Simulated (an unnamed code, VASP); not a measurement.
# Two plane-wave programs on KCl

```xyz
4
Lattice="0.0000 -3.3014 -2.9665 -3.3014 0.0000 -2.9665 3.3014 3.3014 -5.9330" Properties=species:S:1:pos:R:3 pbc="T T T"
K    -0.4002    0.3104   -0.0807
K     0.4002   -0.3104   -5.8523
Cl    0.0000    0.0000   -8.8995
Cl    0.0000    0.0000   -2.9665
```

Change from the starting cell: mode 4 frozen in at -0.497 Å, strain +e along z and -e/2 along x and y -0.0700.

Alike in both runs: task single point; functional PBE; k mesh 6 × 6 × 6; occupations gaussian, width 0.05 eV; no spin polarisation.

|  | VASP | unnamed code |
| --- | --- | --- |
| version | VASP 6.6.1 | unnamed code |
| potentials or method | VASP PAW PBE potentials, release 64 (K_sv, Cl) | scalar-relativistic, plane waves, PAW |
| plane-wave cutoff (eV) | 520 | 420 |
| valence electrons in the cell | 32 | 32 |

|  | VASP | unnamed code | unnamed code less VASP |
| --- | --- | --- | --- |
| gap on the k mesh at the Fermi level (eV) | 5.05 | 5.05 | +0.001 |
| least direct gap on the mesh (eV) | 5.05 | 5.05 | +0.001 |
| pressure (GPa) | 1.7 | 1.7 | -0.04 |
| traceless stress, the component that is largest in VASP (GPa) | 1.30 | 1.27 | -0.024 |
| rms of the force components (eV/Å) | 0.188 | 0.185 | -0.0030 |

Atom by atom the forces differ by 0.003 eV/Å (rms over components). With one functional, cell and mesh, what is left measures potentials, basis and numerics.

How long it took:

|  | VASP | unnamed code |
| --- | --- | --- |
| wall time | not given | 27 s |
| run on | 1 core | 1 thread |
| processor | Intel Xeon Platinum 8488C (Sapphire Rapids) | Arm Neoverse N1 |
| launch command | `mpirun -np 1 vasp_std > vasp.out` | `dft run input.yaml --threads 1 --pin off --max-ram 2048MiB --backend cpu --events-out ev --progress --plain --runs-dir out` |

Each run was timed once on a host shared with other jobs, which can slow it. A run may also have computed things that aren't shown. The unnamed code was a development build.
